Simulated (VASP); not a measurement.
Set up this calculation in VASP 6.6.1, as the native input.

```
Task                   : single point
Functional             : PBE
Dispersion             : D3(BJ)
Potentials or basis    : VASP PAW PBE potentials, release 64 (C)
Cutoff                 : 520 eV
k mesh                 : 16 × 16 × 16
Occupations            : gaussian, width 0.03 eV
Spin                   : no spin polarisation
Dipole correction      : no
Further INCAR settings : ALGO = Normal; EDIFF = 1e-06; NBANDS = 11
```

The structure of C lies in POSCAR:

```
C
1.0
    0.0000000000      2.1482183678      3.4203586967
    1.2409363575      0.0000000000      3.4203586967
    1.2409363575      2.1482183678      0.0000000000
C
2
Direct
    0.1930543001      0.8069456999      0.1930543001
    0.8069456999      0.1930543001      0.8069456999
```

This cell differs from its parent crystal: atoms shifted along a free coordinate.

The input as run:

INCAR

```
PREC = Accurate
ENCUT = 520
EDIFF = 1E-6
ISMEAR = 0
SIGMA = 0.03
LREAL = False
LASPH = True
NELM = 100
ALGO = Normal
ISIF = 2
LWAVE = False
LCHARG = False
GGA = PE
IVDW = 12
NBANDS = 11
```

KPOINTS

```
regular mesh
0
Gamma
  16 16 16
```

Potentials or basis: VASP PAW PBE potentials, release 64 (C).

Launch:

```sh
$ cat potpaw_PBE.64/C/POTCAR > POTCAR
$ mpirun -np 1 vasp_std > vasp.out
```

Results of the run:

```
Pressure                   : 10.8 GPa
Largest force              : 7.788 eV/Å
Band gap on the k mesh     : zero (bands 4 and 5 overlap by 0.86 eV)
Dispersion energy per atom : -0.154 eV
```

Caveat: the cell differs from its parent crystal (atoms shifted along a free coordinate); the stress differs along the axes, from -0 to 33 GPa; forces of over 1 eV/Å act on the atoms, so gaps and moduli don't describe the material at rest.

Run time: 53 s on 1 thread of Intel(R) Xeon(R) 6975P-C (Granite Rapids), with other jobs on the host, peak memory 0.23 GiB.
